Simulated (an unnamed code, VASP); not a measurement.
**Si4Ge in VASP and in the unnamed code**

```xyz
5
Lattice="-2.6716 2.6716 2.6716 2.6716 -2.6716 2.6716 2.6716 2.6716 -2.6716" Properties=species:S:1:pos:R:3 pbc="T T T"
Si    1.3358    1.3358    1.3358
Si   -1.3358    1.3358    1.3358
Si    1.3358    1.3358   -1.3358
Si    1.3358   -1.3358    1.3358
Ge    0.0000    0.0000    0.0000
```

Change from the starting cell: species swapped into the Hg4Pt type (Im-3m, No. 229).

Alike in both runs: task relaxation of cell and atoms; functional PBE; k mesh 4 × 4 × 4; occupations gaussian, width 0.2 eV; no spin polarisation.

|  | VASP | unnamed code |
| --- | --- | --- |
| version | VASP 6.6.1 | unnamed code |
| potentials or method | VASP PAW PBE potentials, release 64 (Si, Ge_d) | scalar-relativistic, plane waves, PAW |
| plane-wave cutoff (eV) | 500 | 420 |
| valence electrons in the cell | 30 | 30 |

VASP gave:

- gap on the k mesh at the Fermi level, each at its own relaxed structure (eV): none
- relaxed volume (Å³/atom): 18.87
- relaxed length of the cell vector where the two differ most in proportion (Å): 4.967

**Question.** Which values does the unnamed code return?

**Answer.** gap on the k mesh at the Fermi level, each at its own relaxed structure (eV): none; relaxed volume (Å³/atom): 18.73; relaxed length of the cell vector where the two differ most in proportion (Å): 4.955.

A gap of «none» marks a metal or a gap that the smearing closes.

The k mesh is coarse, so the values compare programs but aren't converged. Noted on VASP's run: the volume moved by over 15 %.

Cost of the runs:

- unnamed code: 2.1 s of wall time on 1 thread of an AMD EPYC 9R45 (Zen 5), started by `dft run input.yaml --threads 1 --pin off --max-ram 2560MiB --backend cpu --events-out ev --progress --plain --runs-dir out`.

Each time is that of a single run on a shared host, so it is rough. The unnamed code's time covers its whole relaxation, of 5 steps. The unnamed code was a development build. These times show the scale of the cost.
